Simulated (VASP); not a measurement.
# Al3Ni3O in VASP: relaxation of the atoms with PBEsol

Aim: the relaxation of the atoms of Al3Ni3O with PBEsol.

Everything below comes from runs of VASP 6.6.1. Logs are shortened: lines on timing, memory, paths and dates and some standing lists are left out, and cuts for length are marked.

### Step 1. The cell of the first run

The cell holds a slab with vacuum, 7 atoms: a = 2.862 Å, b = 2.862 Å, c = 26.155 Å, α = 90.00°, β = 90.00°, γ = 90.00°.

### Step 2. Relaxation of the atoms, PBEsol

File INCAR:

```
SYSTEM = Al3Ni3O
PREC = Accurate ; ENCUT = 520
EDIFF = 1E-6 ; ISMEAR = 0
SIGMA = 0.1 ; LREAL = .False.
LASPH = .True. ; NELM = 60
ALGO = Fast ; ISIF = 2
LWAVE = .False. ; LCHARG = .False.
LDIPOL = .True. ; IDIPOL = 3
DIPOL = 0.5 0.5 0.488 ; GGA = PS
IBRION = 2 ; NSW = 90
EDIFFG = -0.03 ; KPAR = 4
```

File KPOINTS:

```
regular mesh
0
Gamma
  10 10 1
  0 0 0
```

File POSCAR:

```
Al3Ni3O
1.0
    2.8621655520      0.0000000000      0.0000000000
    0.0000000000      2.8621655520      0.0000000000
    0.0000000000      0.0000000000     26.1554138800
Ni Al O
3 3 1
Selective dynamics
Direct
    0.5000000000      0.5000000000      0.3249805198  F F F
    0.5000000000      0.5000000000      0.4344097021  F F F
    0.5000000000      0.5000000000      0.5461081494  T T T
    0.0000000000      0.0000000000      0.3796951110  F F F
    0.0000000000      0.0000000000      0.4892465302  T T T
    0.0000000000      0.0000000000      0.5974672389  T T T
    0.0000000000      0.5000000000      0.6441115018  T T T
```

Potentials or basis: VASP PAW PBE potentials, release 64 (Ni, Al, O).

On the command line:

```sh
$ cat potpaw_PBE.64/Ni/POTCAR potpaw_PBE.64/Al/POTCAR potpaw_PBE.64/O/POTCAR > POTCAR
$ mpirun -np 4 vasp_std > vasp.out
```

OUTCAR:

```text
SYSTEM = Al3Ni3O
   PREC = Accurate
   ENCUT = 520
   EDIFF = 1E-6
   ISMEAR = 0
   LREAL = .False.
   LASPH = .True.
   NELM = 60
   ISIF = 2
   GGA = PS
   IBRION = 2
   NSW = 90
   EDIFFG = -0.03

 ion  position               nearest neighbor table
   1  0.500  0.500  0.325-   4 2.48   4 2.48   4 2.48   4 2.48   2 2.86
   2  0.500  0.500  0.434-   4 2.48   4 2.48   4 2.48   4 2.48   5 2.48   5 2.48   5 2.48   5 2.48
                             1 2.86   3 2.92
   3  0.500  0.500  0.546-   6 2.43   6 2.43   6 2.43   6 2.43   5 2.51   5 2.51   5 2.51   5 2.51
                             2 2.92
   4  0.000  0.000  0.380-   2 2.48   2 2.48   2 2.48   2 2.48   1 2.48   1 2.48   1 2.48   1 2.48
                             5 2.87
   5  0.000  0.000  0.489-   2 2.48   2 2.48   2 2.48   2 2.48   3 2.51   3 2.51   3 2.51   3 2.51
                             6 2.83   4 2.87
   6  0.000  0.000  0.597-   7 1.88   7 1.88   3 2.43   3 2.43   3 2.43   3 2.43   5 2.83
   7  0.000  0.500  0.644-   6 1.88   6 1.88

  LATTYP: Found a simple tetragonal cell.
 ALAT       =     2.8621655520
 C/A-ratio  =     9.1383301926

  Lattice vectors:

 A1 = (   2.8621655520,   0.0000000000,   0.0000000000)
 A2 = (   0.0000000000,   2.8621655520,   0.0000000000)
 A3 = (   0.0000000000,   0.0000000000,  26.1554138800)

Analysis of symmetry for initial positions (statically):
=====================================================================
 Subroutine PRICEL returns:
 Original cell was already a primitive cell.

 Routine SETGRP: Setting up the symmetry group for a
 simple tetragonal supercell.

 Subroutine GETGRP returns: Found  4 space group operations
 (whereof  4 operations were pure point group operations)
 out of a pool of 16 trial point group operations.

The static configuration has the point symmetry C_2v.

Analysis of symmetry for dynamics (positions and initial velocities):
=====================================================================
 Subroutine PRICEL returns:
 Original cell was already a primitive cell.

 Routine SETGRP: Setting up the symmetry group for a
 simple tetragonal supercell.

 Subroutine GETGRP returns: Found  4 space group operations
 (whereof  4 operations were pure point group operations)
 out of a pool of 16 trial point group operations.

The dynamic configuration has the point symmetry C_2v.

Analysis of constrained symmetry for selective dynamics:
=====================================================================
 Subroutine PRICEL returns:
 Original cell was already a primitive cell.

 Routine SETGRP: Setting up the symmetry group for a
 simple tetragonal supercell.

 Subroutine GETGRP returns: Found  4 space group operations
 (whereof  4 operations were pure point group operations)
 out of a pool of 16 trial point group operations.

The constrained configuration has the point symmetry C_2v.

 Subroutine INISYM returns: Found  4 space group operations
 (whereof  4 operations are pure point group operations),
 and found     1 'primitive' translations

----------------------------------------------------------------------------------------

                                     Primitive cell

  volume of cell :     214.2649

  direct lattice vectors                    reciprocal lattice vectors
     2.862165552  0.000000000  0.000000000     0.349385800  0.000000000  0.000000000
     0.000000000  2.862165552  0.000000000     0.000000000  0.349385800  0.000000000
     0.000000000  0.000000000 26.155413880     0.000000000  0.000000000  0.038233002

  length of vectors
     2.862165552  2.862165552 26.155413880     0.349385800  0.349385800  0.038233002

  position of ions in fractional coordinates (direct lattice)
     0.500000000  0.500000000  0.324980520
     0.500000000  0.500000000  0.434409702
     0.500000000  0.500000000  0.546108149
     0.000000000  0.000000000  0.379695111
     0.000000000  0.000000000  0.489246530
     0.000000000  0.000000000  0.597467239
     0.000000000  0.500000000  0.644111502

  ion indices of the primitive-cell ions
   primitive index   ion index
                 1           1
                 2           2
                 3           3
                 4           4
                 5           5
                 6           6
                 7           7

----------------------------------------------------------------------------------------

 KPOINTS: regular mesh

Automatic generation of k-mesh.
 Grid dimensions read from file:
 generate k-points for:   10   10    1

 Generating k-lattice:

  Cartesian coordinates                     Fractional coordinates (reciprocal lattice)
     0.034938580  0.000000000  0.000000000     0.100000000  0.000000000  0.000000000
     0.000000000  0.034938580  0.000000000     0.000000000  0.100000000  0.000000000
     0.000000000  0.000000000  0.038233002     0.000000000  0.000000000  1.000000000

  Length of vectors
     0.034938580  0.034938580  0.038233002

  Shift w.r.t. Gamma in fractional coordinates (k-lattice)
     0.000000000  0.000000000  0.000000000

 Subroutine IBZKPT returns following result:
 ===========================================

 Found     36 irreducible k-points:

 Following reciprocal coordinates:
            Coordinates               Weight
  0.000000  0.000000  0.000000      1.000000
  0.100000  0.000000  0.000000      2.000000
  0.000000  0.100000  0.000000      2.000000
  0.200000  0.000000  0.000000      2.000000
  0.000000  0.200000  0.000000      2.000000
  0.300000  0.000000  0.000000      2.000000
[... 16 lines left out ...]
 -0.200000  0.300000  0.000000      4.000000
  0.400000  0.200000  0.000000      4.000000
 [... further k-points ...]
   k-points           NKPTS =     36   k-points in BZ     NKDIM =     36   number of bands    NBANDS=     27
   number of dos      NEDOS =    301   number of ions     NIONS =      7
   total plane-waves  NPLWV = 112896
   dimension x,y,z NGX =    24 NGY =   24 NGZ =  196
   dimension x,y,z NGXF=    48 NGYF=   48 NGZF=  392
   ions per type =               3   3   1
   NGX,Y,Z   is equivalent  to a cutoff of  13.94, 13.94, 12.46 a.u.
   NGXF,Y,Z  is equivalent  to a cutoff of  27.88, 27.88, 24.92 a.u.
 SYSTEM =  Al3Ni3O
   PREC   = accura    normal or accurate (medium, high low for compatibility)
   ISTART =      0    job   : 0-new  1-cont  2-samecut
   ICHARG =      2    charge: 1-file 2-atom 10-const
   ISPIN  =      1    spin polarized calculation?
   LNONCOLLINEAR =      F non collinear calculations
   LSORBIT =      F    spin-orbit coupling
   LASPH  =      T    aspherical Exc in radial PAW
   ENCUT  =  520.0 eV  38.22 Ry    6.18 a.u.   5.32  5.32 48.63*2*pi/ulx,y,z
   NELM   =     60;   NELMIN=  2; NELMDL= -5     # of ELM steps
   EDIFF  = 0.1E-05   stopping-criterion for ELM
   LREAL  =      F    real-space projection
   EDIFFG = -.3E-01   stopping-criterion for IOM
   NSW    =     90    number of steps for IOM
   IBRION =      2    ionic relax: 0-MD 1-quasi-New 2-CG
   NFREE  =      1    steps in history (QN), initial steepest desc. (CG)
   ISIF   =      2    stress and relaxation
   ISYM   =      2    0-nonsym 1-usesym 2-fastsym
   POTIM  = 0.5000    time-step for ionic-motion
   TEBEG  =    0.0;   TEEND  =   0.0 temperature during run
   PSTRESS=    0.0 pullay stress
   NELECT =      45.0000    total number of electrons
   NUPDOWN=      -1.0000    fix difference up-down
   EMIN   =  10.00;   EMAX   =-10.00  energy-range for DOS
   EFERMI =   0.00;   METHOD = LEGACY
   ISMEAR =     0;   SIGMA  =   0.10  broadening in eV -4-tet -1-fermi 0-gaus
   EFERMI_NEDOS =   21; number of points for ismear=-14 and -15
   IALGO  =     68    algorithm
   IMIX   =      4    mixing-type and parameters
     AMIX     =   0.40;   BMIX     =  1.00
     AMIX_MAG =   1.60;   BMIX_MAG =  1.00
  volume/ion in A,a.u.               =      30.61       206.56
  Fermi-wavevector in a.u.,A,eV,Ry     =   0.973110  1.838911 12.883945  0.946943
  Thomas-Fermi vector in A             =   2.103463
   LORBIT       =      0    0 simple, 1 ext, 2 COOP (PROOUT), +10 PAW based schemes
   GGA     = PS    functional components
   LHFCALC =     F    Hartree Fock is set to
   AEXX    =    0.0000 exact exchange contribution
   IVDW    =     0    specifies the selected vdW correction
   LEPSILON=     F    determine dielectric tensor
   LRPA    =     F    only Hartree local field effects (RPA)
 conjugate gradient relaxation of ions
 non-spin polarized calculation
 RMM-DIIS sequential band-by-band and
 Gauss-broadening in eV      SIGMA  =   0.10
  energy-cutoff  :      520.00
  volume of cell :      214.26
 maximum number of plane-waves:      5817
 NGX is ok and might be reduce to    24
   NGX = 11   NGY = 11   NGZ = 97

 dipolmoment           0.000000      0.000000     -0.060182 electrons x Angstroem

--------------------------------------- Ionic step        1  -------------------------------------------

 number of electron      45.0000019 magnetization

 Free energy of the ion-electron system (eV)
  ---------------------------------------------------
  ext. energy  EPLUGINS =         0.00000000
  ---------------------------------------------------
  free energy    TOTEN  =       -39.88074966 eV

  energy without entropy =      -39.85919217  energy(sigma->0) =      -39.86997092

------------------------ aborting loop because EDIFF is reached ----------------------------------------

  FORCE on cell =-STRESS in cart. coord.  units (eV):
  Direction    XX          YY          ZZ          XY          YZ          ZX
  --------------------------------------------------------------------------------------
  -------------------------------------------------------------------------------------
  Total       -0.1783975     -4.6648258     -4.0145705      0.0000000      0.0000000      0.0000000
  in kB       -1.3339770    -34.8814811    -30.0191629      0.0000000      0.0000000      0.0000000
  external PRESSURE =     -22.0782070 kB  Pullay stress =       0.0000000 kB
[... 104 lines left out ...]
  FREE ENERGIE OF THE ION-ELECTRON SYSTEM (eV)
  ---------------------------------------------------
  free  energy   TOTEN  =       -40.6908506623 eV

  energy  without entropy=      -40.6724817788  energy(sigma->0) =      -40.68166622

[... ionic steps 4 to 7 ...]

--------------------------------------- Ionic step        8  -------------------------------------------

 number of electron      45.0000028 magnetization

------------------------ aborting loop because EDIFF is reached ----------------------------------------

  FORCE on cell =-STRESS in cart. coord.  units (eV):
  Direction    XX          YY          ZZ          XY          YZ          ZX
  --------------------------------------------------------------------------------------
  -------------------------------------------------------------------------------------
  Total       -0.3631133     -1.0542118     -0.5225709      0.0000000      0.0000000      0.0000000
  in kB       -2.7151987     -7.8829241     -3.9075515      0.0000000      0.0000000      0.0000000
  external PRESSURE =      -4.8352247 kB  Pullay stress =       0.0000000 kB
[... 67 lines left out ...]
  energy  without entropy=      -40.7003268763  energy(sigma->0) =      -40.70949222

--------------------------------------- Ionic step       10  -------------------------------------------

 number of electron      45.0000024 magnetization

 dipolmoment           0.000000      0.000000      0.124836 electrons x Angstroem

 Free energy of the ion-electron system (eV)
  ---------------------------------------------------
  ext. energy  EPLUGINS =         0.00000000
  ---------------------------------------------------
  free energy    TOTEN  =       -40.71879118 eV

  energy without entropy =      -40.70047008  energy(sigma->0) =      -40.70963063

 E-fermi :  -0.5585     XC(G=0):  -5.1229

 val. band max:       -0.5694288853   @ k =   0.5000   0.3000   0.0000
 cond. band min:      -0.5329597117   @ k =   0.4000   0.3000   0.0000
 fundamental gap:      0.0364691736
 Fermi energy:        -0.5584565136

 k-point     1 :       0.0000    0.0000    0.0000
  band No.  band energies     occupation
      1     -19.0019      2.00000
      2     -11.1830      2.00000
      3      -9.5546      2.00000
      4      -7.4210      2.00000
      5      -5.3606      2.00000
      6      -3.9328      2.00000
[... 709 lines left out ...]
     26       2.3793      0.00000
     27       3.8124      0.00000

 [... further k-points ...]

------------------------ aborting loop because EDIFF is reached ----------------------------------------

 vacuum level on the upper side and lower side of the slab       (xc-potential included)         1.153        -1.519

  FORCE on cell =-STRESS in cart. coord.  units (eV):
  Direction    XX          YY          ZZ          XY          YZ          ZX
  --------------------------------------------------------------------------------------
  -------------------------------------------------------------------------------------
  Total       -0.4038914     -1.3133313     -0.6488154      0.0000000      0.0000000      0.0000000
  in kB       -3.0201191     -9.8205044     -4.8515513      0.0000000      0.0000000      0.0000000
  external PRESSURE =      -5.8973916 kB  Pullay stress =       0.0000000 kB

 VOLUME and BASIS-vectors are now :
 -----------------------------------------------------------------------------
  energy-cutoff  :      520.00
  volume of cell :      214.26
      direct lattice vectors                 reciprocal lattice vectors
     2.862165552  0.000000000  0.000000000     0.349385800  0.000000000  0.000000000
     0.000000000  2.862165552  0.000000000     0.000000000  0.349385800  0.000000000
     0.000000000  0.000000000 26.155413880     0.000000000  0.000000000  0.038233002
[... 13 lines left out ...]
  FREE ENERGIE OF THE ION-ELECTRON SYSTEM (eV)
  ---------------------------------------------------
  free  energy   TOTEN  =       -40.7187911753 eV

  energy  without entropy=      -40.7004700759  energy(sigma->0) =      -40.70963063

 reached required accuracy - stopping structural energy minimisation

 vacuum level on the upper side and lower side of the slab         6.778         4.037
```

Wall time 17 min (4 MPI ranks of Oxide Virtual Turin-like, shared host); peak memory 0.45 GiB.

What came out:

```yaml
Free_energy: -40.7188 eV
Energy_gained_by_relaxing: 119.7 meV/atom
Ionic_steps: 10
Band_gap_on_the_k_mesh: zero (an odd number of electrons rules out a gap without spin polarisation)
```

The path:
```
step  energy change (eV)  largest force on free atoms (eV/Å)  pressure (GPa)
   1              0.0000                              4.7863           -2.21
   2             -0.7389                              1.8221            0.45
   3             -0.8101                              0.6006           -0.40
   4             -0.8101                              0.6119           -0.48
   5             -0.8279                              0.3531           -0.54
   6             -0.8349                              0.1834           -0.58
   7             -0.8366                              0.1457           -0.48
   8             -0.8366                              0.1310           -0.48
   9             -0.8379                              0.0483           -0.55
  10             -0.8380                              0.0200           -0.59
```

Final structure:
```
Ni Al O
1.0
     2.86217    0.00000    0.00000
     0.00000    2.86217    0.00000
     0.00000    0.00000   26.15541
Ni Al O
3 3 1
Direct
  0.50000 0.50000 0.32498
  0.50000 0.50000 0.43441
  0.50000 0.50000 0.54149
  0.00000 0.00000 0.37970
  0.00000 0.00000 0.48948
  0.00000 0.00000 0.60531
  0.00000 0.50000 0.64006
```

Levels at points of the mesh, in eV from the Fermi level:
```tsv
k point	band 21	band 22	band 23	band 24	band 25	band 26
(0.00, 0.00, 0.00)	-0.89	-0.66	-0.56	0.89	3.05	4.76
(0.50, 0.00, 0.00)	-0.79	-0.75	-0.64	-0.21	0.31	2.31
(0.00, 0.50, 0.00)	-0.79	-0.75	-0.59	-0.20	1.19	2.52
(0.50, 0.50, 0.00)	-0.19	0.28	1.07	1.72	2.13	2.44
```

Caveat: the PAW data sets were made with another functional, which shifts forces and pressure a little; the run has no spin polarisation.

The gap in the log of VASP goes by the Fermi energy; the results here count the filled bands.